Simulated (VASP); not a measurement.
# Ge (Fd-3m) in VASP: single point with PBEsol

Aim: the single point of Ge with PBEsol.

Everything below comes from runs of VASP 6.6.1. Logs are shortened: lines on timing, memory, paths and dates and some standing lists are left out, and cuts for length are marked.

## (1) The cell of the first run

It takes space group Fd-3m (No. 227, cubic). The conventional cell has a = 5.676 Å, b = 5.676 Å, c = 5.676 Å, α = 90.00°, β = 90.00°, γ = 90.00°. Within 3.2 Å of Ge (site symmetry -43m) lie 4 Ge at 2.46 Å.

## (2) Single point, PBEsol

Contents of POSCAR:

```
Ge
1.0
    0.0000000000      2.8378824618      2.8378824618
    2.8378824618      0.0000000000      2.8378824618
    2.8378824618      2.8378824618      0.0000000000
Ge
2
Direct
    0.0000000000      0.0000000000      0.0000000000
    0.2500000000      0.2500000000      0.2500000000
```

Contents of INCAR.step1:

```
ALGO     = Normal         # electronic algorithm
EDIFF    = 1E-6           # SCF threshold, eV
ENCUT    = 410            # plane-wave cutoff, eV
GGA      = PS             # functional
GGA_COMPAT= False        
ISIF     = 2              # what is computed and relaxed
ISMEAR   = 0              # smearing method
LASPH    = True           # aspherical terms in the spheres
LCHARG   = True           # write CHGCAR
LORBIT   = 11             # projections on sites
LREAL    = False          # projectors in reciprocal space
LWAVE    = False          # write WAVECAR
NBANDS   = 21             # bands
NEDOS    = 2001           # points of the DOS
NELM     = 120            # most SCF steps
PREC     = Accurate       # precision mode
SIGMA    = 0.1            # smearing width, eV
```

Contents of KPOINTS.step1:

```
k-points
0
Gamma
  12 12 12
```

Contents of INCAR.step2:

```
ALGO     = Normal         # electronic algorithm
EDIFF    = 1E-6           # SCF threshold, eV
ENCUT    = 410            # plane-wave cutoff, eV
GGA      = PS             # functional
GGA_COMPAT= False        
ICHARG   = 11             # starting density
ISIF     = 2              # what is computed and relaxed
ISMEAR   = -5             # smearing method
LASPH    = True           # aspherical terms in the spheres
LCHARG   = False          # write CHGCAR
LORBIT   = 11             # projections on sites
LREAL    = False          # projectors in reciprocal space
LWAVE    = False          # write WAVECAR
NEDOS    = 2001           # points of the DOS
NELM     = 120            # most SCF steps
PREC     = Accurate       # precision mode
SIGMA    = 0.1            # smearing width, eV
```

Contents of KPOINTS.step2:

```
k-points
0
Gamma
  18 18 18
```

Potentials or basis: VASP PAW PBE potentials, release 64 (Ge_d).

On the command line:

```bash
> cat potpaw_PBE.64/Ge_d/POTCAR > POTCAR
> cp INCAR.step1 INCAR
> cp KPOINTS.step1 KPOINTS
> mpirun -np 1 vasp_std > vasp.out
> cp INCAR.step2 INCAR
> cp KPOINTS.step2 KPOINTS
> mpirun -np 1 vasp_std > vasp.out
```

OUTCAR:

```text
EDIFF = 1E-6
   ENCUT = 410
   GGA = PS
   ICHARG = 11
   ISIF = 2
   ISMEAR = -5
   LASPH = True
   LORBIT = 11
   LREAL = False
   NELM = 120
   PREC = Accurate

 ion  position               nearest neighbor table
   1  0.000  0.000  0.000-   2 2.46   2 2.46   2 2.46   2 2.46
   2  0.250  0.250  0.250-   1 2.46   1 2.46   1 2.46   1 2.46

  LATTYP: Found a face centered cubic cell.
 ALAT       =     5.6757649236

  Lattice vectors:

 A1 = (   0.0000000000,   2.8378824618,   2.8378824618)
 A2 = (   2.8378824618,   0.0000000000,   2.8378824618)
 A3 = (   2.8378824618,   2.8378824618,   0.0000000000)

Analysis of symmetry for initial positions (statically):
=====================================================================
 Subroutine PRICEL returns:
 Original cell was already a primitive cell.

 Routine SETGRP: Setting up the symmetry group for a
 face centered cubic supercell.

 Subroutine GETGRP returns: Found 48 space group operations
 (whereof 24 operations were pure point group operations)
 out of a pool of 48 trial point group operations.

The static configuration has the point symmetry T_d .
 The point group associated with its full space group is O_h .

Analysis of symmetry for dynamics (positions and initial velocities):
=====================================================================
 Subroutine PRICEL returns:
 Original cell was already a primitive cell.

 Routine SETGRP: Setting up the symmetry group for a
 face centered cubic supercell.

 Subroutine GETGRP returns: Found 48 space group operations
 (whereof 24 operations were pure point group operations)
 out of a pool of 48 trial point group operations.

The dynamic configuration has the point symmetry T_d .
 The point group associated with its full space group is O_h .

 Subroutine INISYM returns: Found 48 space group operations
 (whereof 24 operations are pure point group operations),
 and found     1 'primitive' translations

----------------------------------------------------------------------------------------

                                     Primitive cell

  volume of cell :      45.7102

  direct lattice vectors                    reciprocal lattice vectors
     0.000000000  2.837882462  2.837882462    -0.176187706  0.176187706  0.176187706
     2.837882462  0.000000000  2.837882462     0.176187706 -0.176187706  0.176187706
     2.837882462  2.837882462  0.000000000     0.176187706  0.176187706 -0.176187706

  length of vectors
     4.013371866  4.013371866  4.013371866     0.305166058  0.305166058  0.305166058

  position of ions in fractional coordinates (direct lattice)
     0.000000000  0.000000000  0.000000000
     0.250000000  0.250000000  0.250000000

  ion indices of the primitive-cell ions
   primitive index   ion index
                 1           1
                 2           2

----------------------------------------------------------------------------------------

 KPOINTS: k-points

Automatic generation of k-mesh.
 Grid dimensions read from file:
 generate k-points for:   18   18   18

 Generating k-lattice:

  Cartesian coordinates                     Fractional coordinates (reciprocal lattice)
    -0.009788206  0.009788206  0.009788206     0.055555556  0.000000000  0.000000000
     0.009788206 -0.009788206  0.009788206     0.000000000  0.055555556  0.000000000
     0.009788206  0.009788206 -0.009788206     0.000000000  0.000000000  0.055555556

  Length of vectors
     0.016953670  0.016953670  0.016953670

  Shift w.r.t. Gamma in fractional coordinates (k-lattice)
     0.000000000  0.000000000  0.000000000

 TETIRR: Found    806 inequivalent tetrahedra from    34992

 Subroutine IBZKPT returns following result:
 ===========================================

 Found    195 irreducible k-points:

 Following reciprocal coordinates:
            Coordinates               Weight
  0.000000  0.000000  0.000000      1.000000
  0.055556  0.000000  0.000000      8.000000
  0.111111  0.000000  0.000000      8.000000
  0.166667  0.000000  0.000000      8.000000
  0.222222  0.000000  0.000000      8.000000
  0.277778  0.000000  0.000000      8.000000
[... 16 lines left out ...]
 -0.277778  0.055556  0.000000     24.000000
 -0.222222  0.055556  0.000000     24.000000
 [... further k-points ...]
   k-points           NKPTS =    195   k-points in BZ     NKDIM =    195   number of bands    NBANDS=     18
   number of dos      NEDOS =   2001   number of ions     NIONS =      2
   total plane-waves  NPLWV =  21952
   dimension x,y,z NGX =    28 NGY =   28 NGZ =   28
   dimension x,y,z NGXF=    56 NGYF=   56 NGZF=   56
   ions per type =               2
   NGX,Y,Z   is equivalent  to a cutoff of  11.60, 11.60, 11.60 a.u.
   NGXF,Y,Z  is equivalent  to a cutoff of  23.20, 23.20, 23.20 a.u.
 SYSTEM =  unknown system
   PREC   = accura    normal or accurate (medium, high low for compatibility)
   ISTART =      0    job   : 0-new  1-cont  2-samecut
   ICHARG =     11    charge: 1-file 2-atom 10-const
   ISPIN  =      1    spin polarized calculation?
   LNONCOLLINEAR =      F non collinear calculations
   LSORBIT =      F    spin-orbit coupling
   LASPH  =      T    aspherical Exc in radial PAW
   ENCUT  =  410.0 eV  30.13 Ry    5.49 a.u.   6.63  6.63  6.63*2*pi/ulx,y,z
   NELM   =    120;   NELMIN=  2; NELMDL=  0     # of ELM steps
   EDIFF  = 0.1E-05   stopping-criterion for ELM
   LREAL  =      F    real-space projection
   EDIFFG = 0.1E-04   stopping-criterion for IOM
   NSW    =      0    number of steps for IOM
   IBRION =     -1    ionic relax: 0-MD 1-quasi-New 2-CG
   NFREE  =      0    steps in history (QN), initial steepest desc. (CG)
   ISIF   =      2    stress and relaxation
   ISYM   =      2    0-nonsym 1-usesym 2-fastsym
   POTIM  = 0.5000    time-step for ionic-motion
   TEBEG  =    0.0;   TEEND  =   0.0 temperature during run
   PSTRESS=    0.0 pullay stress
   NELECT =      28.0000    total number of electrons
   NUPDOWN=      -1.0000    fix difference up-down
   EMIN   =  10.00;   EMAX   =-10.00  energy-range for DOS
   EFERMI =   0.00;   METHOD = LEGACY
   ISMEAR =    -5;   SIGMA  =   0.10  broadening in eV -4-tet -1-fermi 0-gaus
   EFERMI_NEDOS =   21; number of points for ismear=-14 and -15
   IALGO  =     38    algorithm
   IMIX   =      4    mixing-type and parameters
     AMIX     =   0.40;   BMIX     =  1.00
     AMIX_MAG =   1.60;   BMIX_MAG =  1.00
  volume/ion in A,a.u.               =      22.86       154.23
  Fermi-wavevector in a.u.,A,eV,Ry     =   1.390347  2.627374 26.300931  1.933064
  Thomas-Fermi vector in A             =   2.514290
   LORBIT       =     11    0 simple, 1 ext, 2 COOP (PROOUT), +10 PAW based schemes
   GGA     = PS    functional components
   LHFCALC =     F    Hartree Fock is set to
   AEXX    =    0.0000 exact exchange contribution
   IVDW    =     0    specifies the selected vdW correction
   LEPSILON=     F    determine dielectric tensor
   LRPA    =     F    only Hartree local field effects (RPA)
 non-spin polarized calculation
 Fermi weights with tetrahedron method with Bloechl corrections
  energy-cutoff  :      410.00
  volume of cell :       45.71
 maximum number of plane-waves:       889

 number of electron      27.9999975 magnetization

 Free energy of the ion-electron system (eV)
  ---------------------------------------------------
  ext. energy  EPLUGINS =         0.00000000
  ---------------------------------------------------
  free energy    TOTEN  =        -9.87962397 eV

  energy without entropy =       -9.87962397  energy(sigma->0) =       -9.87962397

 E-fermi :   4.7633     XC(G=0): -10.0839

 val. band max:        4.7621086149   @ k =   0.0000   0.0000   0.0000
 cond. band min:       4.7621100353   @ k =   0.0000   0.0000   0.0000
 fundamental gap:      0.0000014204
 Fermi energy:         4.7633113558

 k-point     1 :       0.0000    0.0000    0.0000
  band No.  band energies     occupation
      1     -19.9773      2.00000
      2     -19.9773      2.00000
      3     -19.9773      2.00000
      4     -19.9413      2.00000
      5     -19.9413      2.00000
      6     -19.7353      2.00000
[... 10 lines left out ...]
     17       7.3011      0.00000
     18       7.3011      0.00000

 k-point     2 :       0.0556    0.0000    0.0000
  band No.  band energies     occupation
      1     -19.9796      2.00000
      2     -19.9796      2.00000
      3     -19.9770      2.00000
      4     -19.9386      2.00000
      5     -19.9386      2.00000
      6     -19.7386      2.00000
[... 10 lines left out ...]
     17       7.4049      0.00000
     18       7.4495      0.00000

 k-point     3 :       0.1111    0.0000    0.0000
  band No.  band energies     occupation
      1     -19.9841      2.00000
      2     -19.9841      2.00000
      3     -19.9756      2.00000
      4     -19.9321      2.00000
      5     -19.9321      2.00000
      6     -19.7450      2.00000
[... 10 lines left out ...]
     17       7.6669      0.00000
     18       7.9962      0.00000

 k-point     4 :       0.1667    0.0000    0.0000
  band No.  band energies     occupation
      1     -19.9892      2.00000
      2     -19.9892      2.00000
      3     -19.9731      2.00000
      4     -19.9244      2.00000
      5     -19.9244      2.00000
      6     -19.7516      2.00000
[... 10 lines left out ...]
     17       7.9866      0.00000
     18       8.8398      0.00000

 k-point     5 :       0.2222    0.0000    0.0000
  band No.  band energies     occupation
      1     -19.9935      2.00000
      2     -19.9935      2.00000
      3     -19.9703      2.00000
      4     -19.9167      2.00000
      5     -19.9167      2.00000
      6     -19.7574      2.00000
[... 10 lines left out ...]
     17       8.2674      0.00000
     18       9.7925      0.00000

 k-point     6 :       0.2778    0.0000    0.0000
  band No.  band energies     occupation
      1     -19.9967      2.00000
      2     -19.9967      2.00000
      3     -19.9674      2.00000
      4     -19.9103      2.00000
      5     -19.9103      2.00000
      6     -19.7620      2.00000
[... 307 lines left out ...]
 k-point    21 :      -0.3889    0.0556    0.0000
  band No.  band energies     occupation
      1     -20.0027      2.00000
      2     -20.0026      2.00000
      3     -19.9580      2.00000
      4     -19.9026      2.00000
      5     -19.8971      2.00000
      6     -19.7731      2.00000
[... 10 lines left out ...]
     17       8.5261      0.00000
     18      11.9310      0.00000

 k-point    22 :      -0.3333    0.0556    0.0000
  band No.  band energies     occupation
      1     -20.0019      2.00000
      2     -20.0003      2.00000
      3     -19.9608      2.00000
      4     -19.9062      2.00000
      5     -19.8988      2.00000
      6     -19.7729      2.00000
[... 10 lines left out ...]
     17       8.6026      0.00000
     18      11.6599      0.00000

 k-point    23 :      -0.2778    0.0556    0.0000
  band No.  band energies     occupation
      1     -20.0005      2.00000
      2     -19.9974      2.00000
      3     -19.9644      2.00000
      4     -19.9109      2.00000
      5     -19.9027      2.00000
      6     -19.7709      2.00000
[... 10 lines left out ...]
     17       8.6142      0.00000
     18      10.9144      0.00000

 k-point    24 :      -0.2222    0.0556    0.0000
  band No.  band energies     occupation
      1     -19.9977      2.00000
      2     -19.9936      2.00000
      3     -19.9684      2.00000
      4     -19.9167      2.00000
      5     -19.9088      2.00000
      6     -19.7668      2.00000
[... 10 lines left out ...]
     17       8.4801      0.00000
     18      10.0921      0.00000

 [... further k-points ...]
[... 5 lines left out ...]
  --------------------------------------------------------------------------------------
  -------------------------------------------------------------------------------------
  Total       -0.1061295     -0.1061295     -0.1061295      0.0000000      0.0000000     -0.0000000
  in kB       -3.7199196     -3.7199196     -3.7199196      0.0000000      0.0000000     -0.0000000
  external PRESSURE =      -3.7199196 kB  Pullay stress =       0.0000000 kB

 VOLUME and BASIS-vectors are now :
 -----------------------------------------------------------------------------
  energy-cutoff  :      410.00
  volume of cell :       45.71
      direct lattice vectors                 reciprocal lattice vectors
     0.000000000  2.837882462  2.837882462    -0.176187706  0.176187706  0.176187706
     2.837882462  0.000000000  2.837882462     0.176187706 -0.176187706  0.176187706
     2.837882462  2.837882462  0.000000000     0.176187706  0.176187706 -0.176187706

 POSITION                                       TOTAL-FORCE (eV/Angst)
 -----------------------------------------------------------------------------------
      0.00000      0.00000      0.00000         0.000000      0.000000      0.000000
      1.41894      1.41894      1.41894        -0.000000     -0.000000     -0.000000
 -----------------------------------------------------------------------------------
    total drift:                                0.000000      0.000000      0.000000

  FREE ENERGIE OF THE ION-ELECTRON SYSTEM (eV)
  ---------------------------------------------------
  free  energy   TOTEN  =        -9.8796239668 eV

  energy  without entropy=       -9.8796239668  energy(sigma->0) =       -9.87962397

 total charge

# of ion       s       p       d       tot
------------------------------------------
    1        1.130   1.249  10.023  12.401
    2        1.130   1.249  10.023  12.401
--------------------------------------------------
tot          2.260   2.497  20.045  24.803
```

Run time: 2.3 min. Hardware: 1 thread of Intel Xeon 8481C, shared host; peak memory 0.21 GiB.

Results:

```
Valence electrons inside the program's atomic spheres : Ge 12.40
```

Caveat: the PAW data sets were made with another functional, which shifts forces and pressure a little.
